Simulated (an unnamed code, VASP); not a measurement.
**Two plane-wave programs on B3P2**

```
B P
1.0
     0.00000    3.58486    5.43957
     3.35023    0.00000    5.43957
     3.35023    3.58486    0.00000
B P
6 4
Direct
  0.71970 0.13330 0.28030
  0.86670 0.28030 0.13330
  0.28030 0.86670 0.71970
  0.13330 0.71970 0.86670
  0.85190 0.85190 0.14810
  0.14810 0.14810 0.85190
  0.71800 0.28200 0.71800
  0.28200 0.71800 0.28200
  0.25000 0.25000 0.25000
  0.75000 0.75000 0.75000
```

Alike in both runs: task single point; functional PBE; k mesh 4 × 4 × 4; occupations gaussian, width 0.1 eV; no spin polarisation.

|  | VASP | unnamed code |
| --- | --- | --- |
| version | VASP 6.6.1 | unnamed code |
| potentials or method | VASP PAW PBE potentials, release 64 (B, P) | scalar-relativistic, plane waves, PAW |
| plane-wave cutoff (eV) | 520 | 420 |
| valence electrons in the cell | 38 | 38 |

|  | VASP | unnamed code | unnamed code less VASP |
| --- | --- | --- | --- |
| gap on the k mesh at the Fermi level (eV) | none | none | - |
| pressure (GPa) | -8.4 | -8.4 | +0.02 |
| traceless stress, the component that is largest in VASP (GPa) | -6.53 | -6.48 | +0.044 |
| rms of the force components (eV/Å) | 0.729 | 0.724 | -0.0049 |

Atom by atom the forces differ by 0.005 eV/Å (rms over components). A gap of «none» marks a metal or a gap that the smearing closes. The functional is the same, so the differences come from potentials, cutoffs and numerics.

How long it took:

|  | VASP | unnamed code |
| --- | --- | --- |
| wall time | not given | 4.5 s |
| run on | 1 core | 1 thread |
| processor | Intel Xeon 8259CL | Arm Neoverse V1 |
| launch command | `mpirun -np 1 vasp_std > vasp.out` | `dft run input.yaml --threads 1 --pin off --max-ram 2560MiB --backend cpu --events-out ev --progress --plain --runs-dir out` |

Each time is that of a single run on a host shared with other jobs, which can slow it. A run may also have computed things that aren't shown. The unnamed code was a development build.
